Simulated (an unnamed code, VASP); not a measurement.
**AlBN in VASP and in the unnamed code**

The input INCAR:

```
SYSTEM = AlBN
PREC     = Accurate       ! precision mode
ENCUT    = 600            ! plane-wave cutoff, eV
EDIFF    = 1E-6           ! SCF threshold, eV
ISMEAR   = 0              ! smearing method
SIGMA    = 0.1            ! smearing width, eV
LREAL    = .FALSE.        ! projectors in reciprocal space
LASPH    = .TRUE.         ! aspherical terms in the spheres
NELM     = 60             ! most SCF steps
ALGO     = Normal         ! electronic algorithm
ISIF     = 3              ! what is computed and relaxed
LWAVE    = .FALSE.        ! write WAVECAR
LCHARG   = .FALSE.        ! write CHGCAR
GGA      = PE             ! functional
IBRION   = 2              ! ionic algorithm
NSW      = 90             ! ionic steps
EDIFFG   = -0.04          ! ionic threshold
```

File KPOINTS:

```
Automatic mesh
0
G
  6 6 4
  0 0 0
```

File POSCAR:

```
AlBN
1.0
    5.4839991900      0.0000000000      0.0000000000
   -2.7419995900      4.7492826100      0.0000000000
    0.0000000000      0.0000000000      4.4788244800
Al B N
2 2 2
Direct
    0.0000000000      0.0000000000      0.6910189800
    0.0000000000      0.0000000000      0.3089810200
    0.0000000000      0.0000000000      0.5000000000
    0.0000000000      0.0000000000      0.0000000000
    0.3333333300      0.6666666700      0.5000000000
    0.6666666700      0.3333333300      0.5000000000
```

Input for the unnamed code:

```yaml
crystal:
  lattice:
    - [5.48399919, 0.0, 0.0]
    - [-2.74199959, 4.74928261, 0.0]
    - [0.0, 0.0, 4.47882448]
  atoms:
    - { symbol: Al, position: [0.0, 0.0, 0.69101898] }
    - { symbol: Al, position: [0.0, 0.0, 0.30898102] }
    - { symbol: B, position: [0.0, 0.0, 0.5] }
    - { symbol: B, position: [0.0, 0.0, 0.0] }
    - { symbol: "N", position: [0.33333333, 0.66666667, 0.5] }
    - { symbol: "N", position: [0.66666667, 0.33333333, 0.5] }
basis:
  ecutwfc: 420
kpoints:
  mp_grid: { grid: [6, 6, 4] }
hamiltonian:
  xc: pbe
scf:
  occupations: { method: gaussian, width: 0.1 }
  lower_state_search: "off"
output:
  forces: true
  stress: true
  eigenvalues: true
relax:
  adjacent_minimum: "off"
  f_tol: 0.04
  max_steps: 70
  cell: { stress_tol: 0.4 }
```

Alike in both runs: task relaxation of cell and atoms; functional PBE; k mesh 6 × 6 × 4; occupations gaussian, width 0.1 eV; no spin polarisation.

|  | VASP | unnamed code |
| --- | --- | --- |
| version | VASP 6.6.1 | unnamed code |
| potentials or method | VASP PAW PBE potentials, release 64 (Al, B, N) | scalar-relativistic, plane waves, PAW |
| plane-wave cutoff (eV) | 600 | 420 |
| valence electrons in the cell | 22 | 22 |

```csv
,VASP,unnamed code,unnamed code less VASP
"gap on the k mesh at the Fermi level, each at its own relaxed structure (eV)",none,none,-
relaxed volume (Å³/atom),13.60,13.59,-0.004
relaxed length of the cell vector where the two differ most in proportion (Å),7.760,8.390,+0.6300
```

A gap of «none» marks a metal or a gap that the smearing closes. One of these differences is far larger than is usual between the two programs; its cause wasn't traced.

Noted on VASP's run: the volume moved by over 15 %.

How long it took:

- unnamed code: 211 s of wall time on 1 thread of an Arm Neoverse N1, started by `dft run input.yaml --threads 1 --pin off --max-ram 2560MiB --backend cpu --events-out ev --progress --plain --runs-dir out`.

Each run was timed once on a host shared with other jobs, which can slow it. The unnamed code's time covers its whole relaxation, of 29 steps. The unnamed code was a development build.
